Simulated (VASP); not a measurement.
Wanted: the native input for a VASP 6.6.1 run.

```
Task                   : single point
Functional             : PBEsol
Potentials or basis    : VASP PAW PBE potentials, release 64 (Fr_sv, S)
Cutoff                 : 500 eV
k mesh                 : 4 × 4 × 4
Occupations            : gaussian, width 0.05 eV
Spin                   : no spin polarisation
Dipole correction      : no
Further INCAR settings : ALGO = Normal; EDIFF = 1e-06; NBANDS = 14
```

The structure of FrS lies in POSCAR:

```
FrS
1.0
    4.3843486872      0.0000000000      0.0000000000
    0.0000000000      4.3843486872      0.0000000000
    0.0000000000      0.0000000000      4.3843486872
Fr S
1 1
Direct
    0.0000000000      0.0000000000      0.0000000000
    0.5000000000      0.5000000000      0.5000000000
```

These files were run (other wordings do the same):

INCAR

```
PREC     = Accurate       # precision mode
ENCUT    = 500            # plane-wave cutoff, eV
EDIFF    = 1E-6           # SCF threshold, eV
ISMEAR   = 0              # smearing method
SIGMA    = 0.05           # smearing width, eV
LREAL    = False          # projectors in reciprocal space
LASPH    = True           # aspherical terms in the spheres
NELM     = 120            # most SCF steps
ALGO     = Normal         # electronic algorithm
ISIF     = 2              # what is computed and relaxed
LWAVE    = False          # write WAVECAR
LCHARG   = False          # write CHGCAR
GGA      = PS             # functional
NBANDS   = 14             # bands
GGA_COMPAT= False
```

KPOINTS

```
Automatic mesh
0
Gamma
  4 4 4
```

Potentials or basis: VASP PAW PBE potentials, release 64 (Fr_sv, S).

The run is started by

```console
$ cat potpaw_PBE.64/Fr_sv/POTCAR potpaw_PBE.64/S/POTCAR > POTCAR
$ mpirun -np 1 vasp_std > vasp.out
```

Results of the run:

```yaml
Pressure: -2.1 GPa
Band_gap_on_the_k_mesh: zero (an odd number of electrons rules out a gap without spin polarisation)
```

Caveat: the PAW data sets were made with another functional, which shifts forces and pressure a little; spin-orbit coupling is left out, which moves the levels of the heavy elements; an odd number of electrons without spin polarisation forces a metal; a magnetic or distorted state may lie lower.

Wall time 8.9 s on 1 thread of AMD EPYC 7R13 Processor (Zen 3), on a shared host, peak memory 0.15 GiB.
